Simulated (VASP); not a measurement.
# Hf (I4/mmm) in VASP: single point with PBEsol

Aim: the single point of Hf with PBEsol.

Everything below comes from runs of VASP 6.6.1. Logs are shortened: lines on timing, memory, paths and dates and some standing lists are left out, and cuts for length are marked.

## 1. The cell of the first run

It takes space group I4/mmm (No. 139, tetragonal). The conventional cell has a = 3.140 Å, b = 3.140 Å, c = 4.795 Å, α = 90.00°, β = 90.00°, γ = 90.00°. Hf (site symmetry 4/mmm) has 12 Hf at 3.14 to 3.27 Å within 4.1 Å.

## 2. Single point, PBEsol (strain +0.000 along x and y, +0.080 along z)

INCAR reads:

```
ALGO = Normal
EDIFF = 1E-6
ENCUT = 500
GGA = PS
GGA_COMPAT = F
ISIF = 2
ISMEAR = 0
LASPH = T
LCHARG = T
LELF = T
LREAL = F
LVHAR = T
LWAVE = F
NBANDS = 11
NELM = 120
PREC = Accurate
SIGMA = 0.15
```

KPOINTS reads:

```
k-points
0
Gamma
  18 18 18
```

POSCAR reads:

```
Hf
1.0
    0.0000000000      2.2200000000      2.3976000000
    2.2200000000      0.0000000000      2.3976000000
    2.2200000000      2.2200000000      0.0000000000
Hf
1
Direct
    0.0000000000      0.0000000000      0.0000000000
```

Potentials or basis: VASP PAW PBE potentials, release 64 (Hf_pv).

Command:

```
> cat potpaw_PBE.64/Hf_pv/POTCAR > POTCAR
> mpirun -np 1 vasp_std > vasp.out
```

OUTCAR:

```text
EDIFF = 1E-6
   ENCUT = 500
   GGA = PS
   ISIF = 2
   ISMEAR = 0
   LASPH = T
   LREAL = F
   NELM = 120
   PREC = Accurate

 ion  position               nearest neighbor table
   1  0.000  0.000  0.000-

  LATTYP: Found a body centered tetragonal cell.
 ALAT       =     3.1395541085
 C/A-ratio  =     1.5273506474

  Lattice vectors:

 A1 = (  -2.2200000000,   0.0000000000,   2.3976000000)
 A2 = (   2.2200000000,   0.0000000000,   2.3976000000)
 A3 = (   0.0000000000,   2.2200000000,  -2.3976000000)

Analysis of symmetry for initial positions (statically):
=====================================================================
 Subroutine PRICEL returns:
 Original cell was already a primitive cell.

 Routine SETGRP: Setting up the symmetry group for a
 body centered tetragonal supercell.

 Subroutine GETGRP returns: Found 16 space group operations
 (whereof 16 operations were pure point group operations)
 out of a pool of 16 trial point group operations.

The static configuration has the point symmetry D_4h.

Analysis of symmetry for dynamics (positions and initial velocities):
=====================================================================
 Subroutine PRICEL returns:
 Original cell was already a primitive cell.

 Routine SETGRP: Setting up the symmetry group for a
 body centered tetragonal supercell.

 Subroutine GETGRP returns: Found 16 space group operations
 (whereof 16 operations were pure point group operations)
 out of a pool of 16 trial point group operations.

The dynamic configuration has the point symmetry D_4h.

 Subroutine INISYM returns: Found 16 space group operations
 (whereof 16 operations are pure point group operations),
 and found     1 'primitive' translations

----------------------------------------------------------------------------------------

                                     Primitive cell

  volume of cell :      23.6327

  direct lattice vectors                    reciprocal lattice vectors
     0.000000000  2.220000000  2.397600000    -0.225225225  0.225225225  0.208541875
     2.220000000  0.000000000  2.397600000     0.225225225 -0.225225225  0.208541875
     2.220000000  2.220000000  0.000000000     0.225225225  0.225225225 -0.208541875

  length of vectors
     3.267550422  3.267550422  3.139554108     0.380713170  0.380713170  0.380713170

  position of ions in fractional coordinates (direct lattice)
     0.000000000  0.000000000  0.000000000

  ion indices of the primitive-cell ions
   primitive index   ion index
                 1           1

----------------------------------------------------------------------------------------

 KPOINTS: k-points

Automatic generation of k-mesh.
 Grid dimensions read from file:
 generate k-points for:   18   18   18

 Generating k-lattice:

  Cartesian coordinates                     Fractional coordinates (reciprocal lattice)
    -0.012512513  0.012512513  0.011585660     0.055555556  0.000000000  0.000000000
     0.012512513 -0.012512513  0.011585660     0.000000000  0.055555556  0.000000000
     0.012512513  0.012512513 -0.011585660     0.000000000  0.000000000  0.055555556

  Length of vectors
     0.021150732  0.021150732  0.021150732

  Shift w.r.t. Gamma in fractional coordinates (k-lattice)
     0.000000000  0.000000000  0.000000000

 Subroutine IBZKPT returns following result:
 ===========================================

 Found    480 irreducible k-points:

 Following reciprocal coordinates:
            Coordinates               Weight
  0.000000  0.000000  0.000000      1.000000
  0.055556 -0.000000  0.000000      8.000000
  0.111111 -0.000000  0.000000      8.000000
  0.166667  0.000000  0.000000      8.000000
  0.222222  0.000000  0.000000      8.000000
  0.277778 -0.000000  0.000000      8.000000
[... 16 lines left out ...]
 -0.277778  0.055556  0.000000      8.000000
 -0.222222  0.055556  0.000000      8.000000
 [... further k-points ...]
   k-points           NKPTS =    480   k-points in BZ     NKDIM =    480   number of bands    NBANDS=     11
   number of dos      NEDOS =    301   number of ions     NIONS =      1
   total plane-waves  NPLWV =  13824
   dimension x,y,z NGX =    24 NGY =   24 NGZ =   24
   dimension x,y,z NGXF=    48 NGYF=   48 NGZF=   48
   ions per type =               1
   NGX,Y,Z   is equivalent  to a cutoff of  12.21, 12.21, 12.71 a.u.
   NGXF,Y,Z  is equivalent  to a cutoff of  24.42, 24.42, 25.42 a.u.
 SYSTEM =  unknown system
   PREC   = accura    normal or accurate (medium, high low for compatibility)
   ISTART =      0    job   : 0-new  1-cont  2-samecut
   ICHARG =      2    charge: 1-file 2-atom 10-const
   ISPIN  =      1    spin polarized calculation?
   LNONCOLLINEAR =      F non collinear calculations
   LSORBIT =      F    spin-orbit coupling
   LASPH  =      T    aspherical Exc in radial PAW
   ENCUT  =  500.0 eV  36.75 Ry    6.06 a.u.   5.96  5.96  5.72*2*pi/ulx,y,z
   NELM   =    120;   NELMIN=  2; NELMDL= -5     # of ELM steps
   EDIFF  = 0.1E-05   stopping-criterion for ELM
   LREAL  =      F    real-space projection
   EDIFFG = 0.1E-04   stopping-criterion for IOM
   NSW    =      0    number of steps for IOM
   IBRION =     -1    ionic relax: 0-MD 1-quasi-New 2-CG
   NFREE  =      0    steps in history (QN), initial steepest desc. (CG)
   ISIF   =      2    stress and relaxation
   ISYM   =      2    0-nonsym 1-usesym 2-fastsym
   POTIM  = 0.5000    time-step for ionic-motion
   TEBEG  =    0.0;   TEEND  =   0.0 temperature during run
   PSTRESS=    0.0 pullay stress
   NELECT =      10.0000    total number of electrons
   NUPDOWN=      -1.0000    fix difference up-down
   EMIN   =  10.00;   EMAX   =-10.00  energy-range for DOS
   EFERMI =   0.00;   METHOD = LEGACY
   ISMEAR =     0;   SIGMA  =   0.15  broadening in eV -4-tet -1-fermi 0-gaus
   EFERMI_NEDOS =   21; number of points for ismear=-14 and -15
   IALGO  =     38    algorithm
   IMIX   =      4    mixing-type and parameters
     AMIX     =   0.40;   BMIX     =  1.00
     AMIX_MAG =   1.60;   BMIX_MAG =  1.00
  volume/ion in A,a.u.               =      23.63       159.48
  Fermi-wavevector in a.u.,A,eV,Ry     =   1.229053  2.322573 20.552569  1.510571
  Thomas-Fermi vector in A             =   2.363955
   LORBIT       =      0    0 simple, 1 ext, 2 COOP (PROOUT), +10 PAW based schemes
   GGA     = PS    functional components
   LHFCALC =     F    Hartree Fock is set to
   AEXX    =    0.0000 exact exchange contribution
   IVDW    =     0    specifies the selected vdW correction
   LEPSILON=     F    determine dielectric tensor
   LRPA    =     F    only Hartree local field effects (RPA)
 non-spin polarized calculation
 Gauss-broadening in eV      SIGMA  =   0.15
  energy-cutoff  :      500.00
  volume of cell :       23.63
 maximum number of plane-waves:       636
   NGX = 11   NGY = 11   NGZ = 11

 number of electron      10.0000002 magnetization

 Free energy of the ion-electron system (eV)
  ---------------------------------------------------
  ext. energy  EPLUGINS =         0.00000000
  ---------------------------------------------------
  free energy    TOTEN  =       -10.36385441 eV

  energy without entropy =      -10.34373205  energy(sigma->0) =      -10.35379323

 E-fermi :   4.1954     XC(G=0): -11.1452

 val. band max:        4.1948682308   @ k =  -0.2222   0.3889   0.2222
 cond. band min:       4.1956446335   @ k =  -0.3889   0.2222   0.0000
 fundamental gap:      0.0007764027
 Fermi energy:         4.1953728159

 k-point     1 :       0.0000    0.0000    0.0000
  band No.  band energies     occupation
      1     -25.9685      2.00000
      2     -25.9566      2.00000
      3     -25.9566      2.00000
      4      -2.8110      2.00000
      5       5.0232      0.00000
      6       5.8995      0.00000
      7       5.8995      0.00000
      8       7.4728      0.00000
      9       8.7521      0.00000
     10      15.4792      0.00000
     11      17.0564      0.00000

 k-point     2 :       0.0556   -0.0000    0.0000
  band No.  band energies     occupation
      1     -25.9832      2.00000
      2     -25.9676      2.00000
      3     -25.9582      2.00000
      4      -2.7089      2.00000
      5       5.0343      0.00000
      6       5.8272      0.00000
      7       5.9499      0.00000
      8       7.4415      0.00000
      9       8.6805      0.00000
     10      15.7074      0.00000
     11      17.0558      0.00000

 k-point     3 :       0.1111   -0.0000    0.0000
  band No.  band energies     occupation
      1     -26.0443      2.00000
      2     -25.9800      2.00000
      3     -25.9630      2.00000
      4      -2.4105      2.00000
      5       4.9998      0.00000
      6       5.6891      0.00000
      7       6.0871      0.00000
      8       7.3933      0.00000
      9       8.5020      0.00000
     10      16.3038      0.00000
     11      17.0526      0.00000

 k-point     4 :       0.1667    0.0000    0.0000
  band No.  band energies     occupation
      1     -26.1387      2.00000
      2     -25.9968      2.00000
      3     -25.9703      2.00000
      4      -1.9400      2.00000
      5       4.7963      0.00000
      6       5.6156      0.00000
      7       6.2591      0.00000
      8       7.4478      0.00000
      9       8.3182      0.00000
     10      16.5573      0.00000
     11      17.0574      0.00000
[... 239 lines left out ...]
 k-point    22 :      -0.3333    0.0556    0.0000
  band No.  band energies     occupation
      1     -26.5240      2.00000
      2     -26.0808      2.00000
      3     -25.9951      2.00000
      4       0.2282      2.00000
      5       4.1230      1.50520
      6       5.1306      0.00000
      7       6.1352      0.00000
      8       8.7650      0.00000
      9       9.5807      0.00000
     10      14.0568      0.00000
     11      16.7535      0.00000

 k-point    23 :      -0.2778    0.0556    0.0000
  band No.  band energies     occupation
      1     -26.4266      2.00000
      2     -26.0615      2.00000
      3     -25.9850      2.00000
      4      -0.3450      2.00000
      5       4.1318      1.45121
      6       5.3192      0.00000
      7       6.3164      0.00000
      8       8.2586      0.00000
      9       8.8974      0.00000
     10      14.7339      0.00000
     11      17.0522      0.00000

 k-point    24 :      -0.2222    0.0556    0.0000
  band No.  band energies     occupation
      1     -26.3140      2.00000
      2     -26.0392      2.00000
      3     -25.9751      2.00000
      4      -1.0028      2.00000
      5       4.3450      0.15827
      6       5.4665      0.00000
      7       6.4365      0.00000
      8       7.9286      0.00000
      9       8.2869      0.00000
     10      15.4922      0.00000
     11      17.0588      0.00000

 [... further k-points ...]

------------------------ aborting loop because EDIFF is reached ----------------------------------------

  FORCE on cell =-STRESS in cart. coord.  units (eV):
  Direction    XX          YY          ZZ          XY          YZ          ZX
  --------------------------------------------------------------------------------------
  -------------------------------------------------------------------------------------
  Total       -1.1083895     -1.1083895     -1.6957480      0.0000000      0.0000000      0.0000000
  in kB      -75.1433099    -75.1433099   -114.9633008      0.0000000      0.0000000      0.0000000
  external PRESSURE =     -88.4166402 kB  Pullay stress =       0.0000000 kB

 VOLUME and BASIS-vectors are now :
 -----------------------------------------------------------------------------
  energy-cutoff  :      500.00
  volume of cell :       23.63
      direct lattice vectors                 reciprocal lattice vectors
     0.000000000  2.220000000  2.397600000    -0.225225225  0.225225225  0.208541875
     2.220000000  0.000000000  2.397600000     0.225225225 -0.225225225  0.208541875
     2.220000000  2.220000000  0.000000000     0.225225225  0.225225225 -0.208541875

 POSITION                                       TOTAL-FORCE (eV/Angst)
 -----------------------------------------------------------------------------------
      0.00000      0.00000      0.00000         0.000000      0.000000      0.000000
 -----------------------------------------------------------------------------------
    total drift:                               -0.000000      0.000000     -0.000000

  FREE ENERGIE OF THE ION-ELECTRON SYSTEM (eV)
  ---------------------------------------------------
  free  energy   TOTEN  =       -10.3638544095 eV

  energy  without entropy=      -10.3437320476  energy(sigma->0) =      -10.35379323
```

Wall time 99 s (1 thread of Intel Xeon 8481C, shared host); peak memory 0.24 GiB.

Results:

```yaml
Free_energy: -10.3639 eV
Pressure: -8.8 GPa
Band_gap_on_the_k_mesh: zero (bands 5 and 6 overlap by 1.67 eV)
```

Stress tensor (GPa, compression positive):
```
 -7.51   0.00   0.00
  0.00  -7.51   0.00
  0.00   0.00 -11.50
```

Caveat: the cell differs from its parent crystal (strain +0.000 along x and y, +0.080 along z); the cell stands under tension; the PAW data sets were made with another functional, which shifts forces and pressure a little; spin-orbit coupling is left out, which moves the levels of the heavy elements.
